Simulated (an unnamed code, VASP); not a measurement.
# Two plane-wave programs on CdP

```xyz
4
Lattice="1.8246 -7.2645 0.0000 1.8246 7.2645 0.0000 0.0000 0.0000 3.1977" Properties=species:S:1:pos:R:3 pbc="T T T"
Cd    1.8246   -4.6633    0.7994
Cd    1.8246    4.6633    2.3983
P     1.8246   -0.7423    0.7994
P     1.8246    0.7423    2.3983
```

Alike in both runs: functional PBE; k mesh 14 × 14 × 14; occupations gaussian, width 0.1 eV; no spin polarisation.

The unnamed code relaxed the structure, and its values are those at the end. VASP's run is a single point on that final structure, the one shown.

|  | VASP | unnamed code |
| --- | --- | --- |
| version | VASP 6.6.1 | unnamed code |
| potentials or method | VASP PAW PBE potentials, release 64 (Cd, P) | scalar-relativistic, plane waves, PAW |
| plane-wave cutoff (eV) | 520 | 420 |
| valence electrons in the cell | 34 | 50 |

|  | VASP | unnamed code | unnamed code less VASP |
| --- | --- | --- | --- |
| gap on the k mesh at the Fermi level (eV) | none | none | - |
| pressure (GPa) | 0.1 | 0.0 | -0.07 |
| rms of the force components (eV/Å) | 0.032 | 0.001 | -0.0311 |

A gap of «none» marks a metal or a gap that the smearing closes. VASP's potentials hold 34 valence electrons a cell and the unnamed code's 50, so a difference there can come from the potentials and not from the codes.

Time and hardware:

- unnamed code: 289 s of wall time on 1 thread of an Intel Xeon Platinum 8488C (Sapphire Rapids), started by `dft run input.yaml --threads 1 --pin off --max-ram 2560MiB --backend cpu --events-out ev --progress --plain --runs-dir out`.

Each run was timed once on a host shared with other jobs, which can slow it. The unnamed code's time covers its whole relaxation, of 6 steps. The unnamed code was a development build. These times show the scale of the cost.
